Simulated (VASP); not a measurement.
Write the native input for VASP 6.6.1 that does the following.

```yaml
Task: single point
Functional: LDA
Potentials_or_basis: VASP PAW LDA potentials, release 64 (Mg, O)
Cutoff: 600 eV
k_mesh: 6 × 6 × 6
Occupations: gaussian, width 0.01 eV
Spin: no spin polarisation
Dipole_correction: no
Further_INCAR_settings: ALGO = Normal; EDIFF = 1e-06; NBANDS = 16
```

The structure of MgO lies in POSCAR:

```
MgO
1.0
    3.4510250561      0.0000000000      0.0000000000
   -1.7255125280      2.9886753677      0.0000000000
    0.0000000000      0.0000000000      4.1376586438
Mg O
2 2
Direct
    0.6666666667      0.3333333333      0.7500000000
    0.3333333333      0.6666666667      0.2500000000
    0.6666666667      0.3333333333      0.2500000000
    0.3333333333      0.6666666667      0.7500000000
```

These files were run (other wordings do the same):

INCAR

```
ALGO     = Normal         # electronic algorithm
EDIFF    = 1E-6           # SCF threshold, eV
ENCUT    = 600            # plane-wave cutoff, eV
GGA_COMPAT= F            
ISIF     = 2              # what is computed and relaxed
ISMEAR   = 0              # smearing method
LASPH    = T              # aspherical terms in the spheres
LCHARG   = F              # write CHGCAR
LREAL    = F              # projectors in reciprocal space
LWAVE    = F              # write WAVECAR
NBANDS   = 16             # bands
NELM     = 120            # most SCF steps
PREC     = Accurate       # precision mode
SIGMA    = 0.01           # smearing width, eV
```

KPOINTS

```
k-points
0
Gamma
  6 6 6
```

Potentials or basis: VASP PAW LDA potentials, release 64 (Mg, O).

Command:

```console
$ cat potpaw_LDA.64/Mg/POTCAR potpaw_LDA.64/O/POTCAR > POTCAR
$ mpirun -np 1 vasp_std > vasp.out
```

Results of the run:

| Property | Result |
| --- | --- |
| Pressure | -2.0 GPa |
| Band gap on the k mesh | 3.49 eV |

Run time: 32 s on 1 thread of Intel Xeon 8259CL, with other jobs on the host, peak memory 0.16 GiB.
